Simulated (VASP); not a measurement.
HfCo, 2 atoms in the cell. The structure is cubic, space group Pm-3m (No. 221). Conventional cell: a = 3.164 Å, b = 3.164 Å, c = 3.164 Å, α = 90.00°, β = 90.00°, γ = 90.00°. Within 3.6 Å of Hf (site symmetry m-3m) lie 8 Co at 2.74 Å and 6 Hf at 3.16 Å. Within 3.6 Å of Co (site symmetry m-3m) lie 8 Hf at 2.74 Å and 6 Co at 3.16 Å. 

```yaml
Program: VASP 6.6.1
Task: electric field gradients
Functional: PBE
Potentials_or_basis: VASP PAW PBE potentials, release 64 (Hf_pv, Co)
Cutoff: 520 eV
k_mesh: 13 × 13 × 13
Occupations: fermi-dirac, width 0.08 eV
Spin: no spin polarisation
Dipole_correction: no
Further_INCAR_settings: ALGO = Normal; EDIFF = 1e-08; NBANDS = 16
```

Potentials or basis: VASP PAW PBE potentials, release 64 (Hf_pv, Co).

Command:

```bash
$ cat potpaw_PBE.64/Hf_pv/POTCAR potpaw_PBE.64/Co/POTCAR > POTCAR
$ mpirun -np 1 vasp_std > vasp.out
```

Hardware: 1 thread of Intel(R) Xeon(R) 6975P-C (Granite Rapids), on a shared host.

Task: Estimate the wall time of this run.

Result: Run time: 16 s on 1 thread of Intel(R) Xeon(R) 6975P-C (Granite Rapids), on a shared host, peak memory 0.17 GiB. Counts: scf iterations 20, k points 84.
